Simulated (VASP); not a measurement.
Input of a VASP 6.6.1 run:

The input INCAR:

```
PREC = Accurate
ENCUT = 520
EDIFF = 1E-6
ISMEAR = -1
SIGMA = 0.02
LREAL = False
LASPH = True
NELM = 80
ALGO = Normal
ISIF = 2
LWAVE = False
LCHARG = True
LDIPOL = True
IDIPOL = 3
DIPOL = 0.5 0.5 0.295
GGA = PE
LELF = True
LVHAR = True
LVACPOTAV = True
NBANDS = 18
```

KPOINTS

```
regular mesh
0
Gamma
  12 12 1
```

POSCAR

```
NiSeO
1.0
    2.8675547883      0.0000000000      0.0000000000
   -1.4337773941      2.4833752934      0.0000000000
    0.0000000000      0.0000000000     30.5579161556
Ni O Se
1 1 1
Direct
    0.3333333333      0.6666666667      0.3155597598
    0.6666666667      0.3333333333      0.3392090696
    0.6666666667      0.3333333333      0.2287992733
```

Potentials or basis: VASP PAW PBE potentials, release 64 (Ni, O, Se).

The run is started by

```console
$ cat potpaw_PBE.64/Ni/POTCAR potpaw_PBE.64/O/POTCAR potpaw_PBE.64/Se/POTCAR > POTCAR
$ mpirun -np 1 vasp_std > vasp.out
```

What does it give for the largest force?

0.413 eV/Å.

Predict the band gap on the k mesh.

zero (bands 11 and 12 overlap by 1.57 eV).

Forces in eV/Å, atoms in the order of the input:
```
Ni   0.000  0.000 -0.363
O    0.000  0.000  0.413
Se   0.000  0.000 -0.051
```

Caveat: the run has no spin polarisation; semilocal functionals often make such compounds metallic where correlation or magnetic order opens a gap, which also shifts bond lengths. With open d or f shells a metallic result of PBE can be an artefact of self-interaction; +U or a hybrid may open a gap.

The PBE single point behind this (3 atoms in its input) took 2.5 min of wall time on one MPI rank of Intel Xeon Platinum 8259CL (Skylake/Cascade Lake). The host was shared, so the time is rough.
